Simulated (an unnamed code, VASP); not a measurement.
**Two plane-wave programs on ZrSc3**

INCAR

```
PREC = Accurate
ENCUT = 520
EDIFF = 1E-6
ISMEAR = 0
SIGMA = 0.1
LREAL = False
LASPH = True
NELM = 100
ALGO = Fast
ISIF = 2
LWAVE = False
LCHARG = False
GGA = PE
NBANDS = 55
```

File KPOINTS:

```
regular mesh
0
Gamma
  6 6 4
```

Contents of POSCAR:

```
ZrSc3
1.0
    6.0042448138      0.0000000000      0.0000000000
   -3.0021224069      5.1998285393      0.0000000000
    0.0000000000      0.0000000000      4.8193328719
Zr Sc
2 6
Direct
    0.3333333333      0.6666666667      0.2500000000
    0.6666666667      0.3333333333      0.7500000000
    0.8330000000      0.6660000000      0.2500000000
    0.1670000000      0.8330000000      0.7500000000
    0.3340000000      0.1670000000      0.2500000000
    0.1670000000      0.3340000000      0.7500000000
    0.8330000000      0.1670000000      0.2500000000
    0.6660000000      0.8330000000      0.7500000000
```

Input for the unnamed code:

```yaml
crystal:
  lattice:
    - [6.0042448138, 0.0, 0.0]
    - [-3.0021224069, 5.1998285393, 0.0]
    - [0.0, 0.0, 4.8193328719]
  atoms:
    - { symbol: Zr, position: [0.3333333333, 0.6666666667, 0.25] }
    - { symbol: Zr, position: [0.6666666667, 0.3333333333, 0.75] }
    - { symbol: Sc, position: [0.833, 0.666, 0.25] }
    - { symbol: Sc, position: [0.167, 0.833, 0.75] }
    - { symbol: Sc, position: [0.334, 0.167, 0.25] }
    - { symbol: Sc, position: [0.167, 0.334, 0.75] }
    - { symbol: Sc, position: [0.833, 0.167, 0.25] }
    - { symbol: Sc, position: [0.666, 0.833, 0.75] }
basis:
  ecutwfc: 420
kpoints:
  mp_grid: { grid: [6, 6, 4] }
hamiltonian:
  xc: pbe
scf:
  occupations: { method: gaussian, width: 0.1 }
  lower_state_search: "off"
output:
  forces: true
  stress: true
  eigenvalues: true
```

Alike in both runs: task single point; functional PBE; k mesh 6 × 6 × 4; occupations gaussian, width 0.1 eV; no spin polarisation.

|  | VASP | unnamed code |
| --- | --- | --- |
| version | VASP 6.6.1 | unnamed code |
| potentials or method | VASP PAW PBE potentials, release 64 (Zr_sv, Sc_sv) | scalar-relativistic, plane waves, PAW |
| plane-wave cutoff (eV) | 520 | 420 |
| valence electrons in the cell | 90 | 90 |

```csv
,VASP,unnamed code,unnamed code less VASP
gap on the k mesh at the Fermi level (eV),none,none,-
pressure (GPa),23.3,23.1,-0.15
"traceless stress, the component that is largest in VASP (GPa)",-0.18,-0.20,-0.018
rms of the force components (eV/Å),0.005,0.006,+0.0011
```

Atom by atom the forces differ by 0.001 eV/Å (rms over components). A gap of «none» marks a metal or a gap that the smearing closes.

Cost of the runs:

- unnamed code: 10 s of wall time on 1 thread of an Arm Neoverse V1, started by `dft run input.yaml --threads 1 --pin off --max-ram 2560MiB --backend cpu --events-out ev --progress --plain --runs-dir out`.

Each run was timed once on a host shared with other jobs, which can slow it. A time includes anything else that the run computed. The unnamed code was a development build.
